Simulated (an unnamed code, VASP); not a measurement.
**One calculation of LaHfO, two programs**

INCAR

```
SYSTEM = LaHfO
PREC     = Accurate       ! precision mode
ENCUT    = 600            ! plane-wave cutoff, eV
EDIFF    = 1E-7           ! SCF threshold, eV
ISMEAR   = 0              ! smearing method
SIGMA    = 0.1            ! smearing width, eV
LREAL    = .False.        ! projectors in reciprocal space
LASPH    = .True.         ! aspherical terms in the spheres
NELM     = 60             ! most SCF steps
ALGO     = Normal         ! electronic algorithm
ISIF     = 3              ! what is computed and relaxed
LWAVE    = .False.        ! write WAVECAR
LCHARG   = .False.        ! write CHGCAR
GGA      = PE             ! functional
IBRION   = 2              ! ionic algorithm
NSW      = 100            ! ionic steps
EDIFFG   = -0.01          ! ionic threshold
```

The input KPOINTS:

```
regular mesh
0
Gamma
  10 10 8
  0 0 0
```

Contents of POSCAR:

```
LaHfO
1.0
    3.7063074880      0.0000000000      0.0000000000
    0.0000000000      3.7063074880      0.0000000000
    0.0000000000      0.0000000000      4.3034892269
La Hf O
1 1 1
Direct
    0.5000000000      0.5000000000      0.5000000000
    0.0000000000      0.0000000000      0.0000000000
    0.0000000000      0.0000000000      0.5000000000
```

Input for the unnamed code:

```yaml
crystal:
  lattice:
    - [3.706307488, 0.0, 0.0]
    - [0.0, 3.706307488, 0.0]
    - [0.0, 0.0, 4.3034892269]
  atoms:
    - { symbol: La, position: [0.5, 0.5, 0.5] }
    - { symbol: Hf, position: [0.0, 0.0, 0.0] }
    - { symbol: O, position: [0.0, 0.0, 0.5] }
basis:
  ecutwfc: 420
kpoints:
  mp_grid: { grid: [10, 10, 8] }
hamiltonian:
  xc: pbe
scf:
  occupations: { method: gaussian, width: 0.1 }
output:
  forces: true
  stress: true
  eigenvalues: true
  write_density: true
  write_potential: true
  elf: true
  volumetric_format: npy
relax:
  adjacent_minimum: "off"
  f_tol: 0.01
  max_steps: 80
  cell: { stress_tol: 0.05 }
```

Alike in both runs: task relaxation of cell and atoms; functional PBE; k mesh 10 × 10 × 8; occupations gaussian, width 0.1 eV; no spin polarisation.

```csv
,VASP,unnamed code
version,VASP 6.6.1,unnamed code
potentials or method,"VASP PAW PBE potentials, release 64 (La, Hf_pv, O)","scalar-relativistic, plane waves, PAW"
plane-wave cutoff (eV),600,420
valence electrons in the cell,27,43
```

```csv
,VASP,unnamed code,unnamed code less VASP
"gap on the k mesh at the Fermi level, each at its own relaxed structure (eV)",none,none,-
relaxed volume (Å³/atom),19.74,19.83,+0.096
relaxed length of the cell vector where the two differ most in proportion (Å),4.279,4.300,+0.0212
```

A gap of «none» marks a metal or a gap that the smearing closes. VASP's potentials hold 27 valence electrons a cell and the unnamed code's 43, so a difference there can come from the potentials and not from the codes.

Spin-orbit coupling is off throughout.

Run times:

|  | unnamed code | VASP |
| --- | --- | --- |
| wall time | 28 s | not given |
| run on | 1 thread | 1 core |
| processor | Intel Xeon 6975P-C (Granite Rapids) | Intel Xeon Platinum 8488C (Sapphire Rapids) |
| launch command | `dft run input.yaml --threads 1 --pin off --max-ram 2560MiB --backend cpu --events-out ev --progress --plain --runs-dir out` | `mpirun -np 1 vasp_std > vasp.out` |

Each run was timed once on a host shared with other jobs, which can slow it. The unnamed code's time covers its whole relaxation, of 5 steps. The unnamed code was a development build.
